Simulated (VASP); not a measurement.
Write the native input for VASP 6.6.1 that does the following.

```yaml
Task: single point
Functional: LDA
Potentials_or_basis: VASP PAW LDA potentials, release 64 (Fe_sv)
Cutoff: 690 eV
k_mesh: 22 × 22 × 22
Occupations: gaussian, width 0.05 eV
Spin: collinear spin, ferromagnetic start
Starting_moments: "[2.48] μB"
Dipole_correction: no
Further_INCAR_settings: ALGO = Normal; EDIFF = 1e-06; NBANDS = 18
```

The structure of Fe lies in POSCAR:

```
Fe
1.0
   -1.3932011820      1.3932011820      1.3932011820
    1.3932011820     -1.3932011820      1.3932011820
    1.3932011820      1.3932011820     -1.3932011820
Fe
1
Direct
    0.0000000000      0.0000000000      0.0000000000
```

These files were run (other wordings do the same):

INCAR

```
SYSTEM = Fe
ALGO = Normal
EDIFF = 1E-6
ENCUT = 690
GGA_COMPAT = .FALSE.
ISIF = 2
ISMEAR = 0
ISPIN = 2
LASPH = .TRUE.
LCHARG = .FALSE.
LMAXMIX = 4
LORBIT = 11
LREAL = .FALSE.
LWAVE = .FALSE.
MAGMOM = 2.48
NBANDS = 18
NELM = 200
PREC = Accurate
SIGMA = 0.05
```

KPOINTS

```
k-points
0
G
  22 22 22
  0 0 0
```

Potentials or basis: VASP PAW LDA potentials, release 64 (Fe_sv).

Command:

```sh
$ cat potpaw_LDA.64/Fe_sv/POTCAR > POTCAR
$ mpirun -np 1 vasp_std > vasp.out
```

It gave:

- Pressure: -10.9 GPa
- Band gap on the k mesh: zero (filled and empty bands overlap)
- Net moment: 2.03 μB per cell
- Site moments: Fe +1.99 μB
- Valence electrons inside the program's atomic spheres: Fe 13.78

Caveat: the cell stands under tension.

It took 2.7 min on 1 thread of Intel(R) Xeon(R) Platinum 8259CL CPU @ 2.50GHz (Skylake/Cascade Lake) (shared host), peak memory 0.24 GiB.
